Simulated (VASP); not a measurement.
Input of a VASP 6.6.1 run:

The input POSCAR:

```
Ge3N4
1.0
    8.0439274434      0.0000000000      0.0000000000
   -4.0219637217      6.9662455122      0.0000000000
    0.0000000000      0.0000000000      2.9876543884
Ge N
6 8
Direct
    0.8293734269      0.2371454859      0.7500000000
    0.5922279410      0.8293734269      0.2500000000
    0.2371454859      0.4077720590      0.2500000000
    0.7628545141      0.5922279410      0.7500000000
    0.4077720590      0.1706265731      0.7500000000
    0.1706265731      0.7628545141      0.2500000000
    0.6666666667      0.3333333333      0.7500000000
    0.3333333333      0.6666666667      0.2500000000
    0.6696845359      0.9760271458      0.7500000000
    0.6936573902      0.6696845359      0.2500000000
    0.9760271458      0.3063426098      0.2500000000
    0.0239728542      0.6936573902      0.7500000000
    0.3303154641      0.0239728542      0.2500000000
    0.3063426098      0.3303154641      0.7500000000
```

Contents of INCAR.step1:

```
SYSTEM = Ge3N4
PREC = Accurate
ENCUT = 660
ISMEAR = 0
SIGMA = 0.01
LREAL = .FALSE.
LASPH = .TRUE.
NELM = 120
NBANDS = 75
GGA = PE
ALGO = Normal
EDIFF = 1E-5
LWAVE = .TRUE.
LCHARG = .FALSE.
GGA_COMPAT = .FALSE.
KPAR = 4
```

File INCAR.step2:

```
SYSTEM = Ge3N4
PREC = Accurate
ENCUT = 660
EDIFF = 1E-6
ISMEAR = 0
SIGMA = 0.01
LREAL = .FALSE.
LASPH = .TRUE.
NELM = 120
ALGO = Normal
ISIF = 2
LWAVE = .FALSE.
LCHARG = .TRUE.
METAGGA = R2SCAN
LMIXTAU = .TRUE.
LVHAR = .TRUE.
NBANDS = 75
ISTART = 1
GGA_COMPAT = .FALSE.
KPAR = 4
```

File KPOINTS:

```
regular mesh
0
G
  6 6 8
  0 0 0
```

Potentials or basis: VASP PAW PBE potentials, release 64 (Ge_d, N).

Run with:

```bash
$ cat potpaw_PBE.64/Ge_d/POTCAR potpaw_PBE.64/N/POTCAR > POTCAR
$ cp INCAR.step1 INCAR
$ mpirun -np 4 vasp_std > vasp.out
$ cp INCAR.step2 INCAR
$ mpirun -np 4 vasp_std > vasp.out
```

Predict the pressure.

7.6 GPa.

What does it give for the largest force?

0.013 eV/Å.

Estimate the band gap on the k mesh.

2.84 eV.

Stress tensor (GPa, compression positive):
```
 3.82  0.00  0.00
 0.00  3.82  0.00
 0.00  0.00 15.07
```

Caveat: the cell differs from its parent crystal (uniaxial z strain -3.0%); the stress differs along the axes, from 4 to 15 GPa; the PAW data sets were made with another functional, which shifts forces and pressure a little. A k mesh can miss the band edges.

Run time: the r2SCAN single point behind this (14 atoms in its input) took 14 min (wall time) on 4 MPI ranks of AMD EPYC 7R13 (Zen 3). The host was shared, so the time is rough.
